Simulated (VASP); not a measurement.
Here is a VASP 6.6.1 calculation.

Contents of INCAR:

```
PREC = Accurate ; ENCUT = 520
EDIFF = 1E-8 ; ISMEAR = -1
SIGMA = 0.05 ; LREAL = False
LASPH = True ; NELM = 60
ALGO = Normal ; ISIF = 2
LWAVE = False ; LCHARG = False
GGA = PS ; LEFG = True
NBANDS = 16
```

KPOINTS

```
Automatic mesh
0
Gamma
  16 16 13
```

Contents of POSCAR:

```
AgB2
1.0
    3.0000016405      0.0150000082      0.0150000082
   -1.4870104321      2.5905776280      0.0054903841
    0.0162000000      0.0162000000      3.2400000000
Ag B
1 2
Direct
    0.0000000000      0.0000000000      0.0000000000
    0.3333333333      0.6666666667      0.5000000000
    0.6666666667      0.3333333333      0.5000000000
```

Potentials or basis: VASP PAW PBE potentials, release 64 (Ag, B).

Launch:

```console
$ cat potpaw_PBE.64/Ag/POTCAR potpaw_PBE.64/B/POTCAR > POTCAR
$ mpirun -np 1 vasp_std > vasp.out
```

Question: Estimate the band gap on the k mesh.

Answer: Zero (an odd number of electrons rules out a gap without spin polarisation).

Question: Estimate the largest force.

Answer: 0.084 eV/Å.

Question: What does it give for the pressure?

Answer: 46.9 GPa.

Forces in eV/Å, atoms in the order of the input:
```
Ag   0.000  0.000  0.000
B   -0.084 -0.001 -0.002
B    0.084  0.001  0.002
```

Caveat: the cell differs from its parent crystal (equal xy, yz and zx shear strains of +1 %); the stress differs along the axes, from 37 to 68 GPa; without QUAD_EFG the Cq values of the log hold for a quadrupole moment of 1 mb, not for the nuclei; the PAW data sets were made with another functional, which shifts forces and pressure a little; an odd number of electrons without spin polarisation forces a metal; a magnetic or distorted state may lie lower.

The VASP run behind this (3 atoms in its input) took 4.3 min (wall time) on one MPI rank of Intel Xeon 8481C. The host was shared with other jobs.
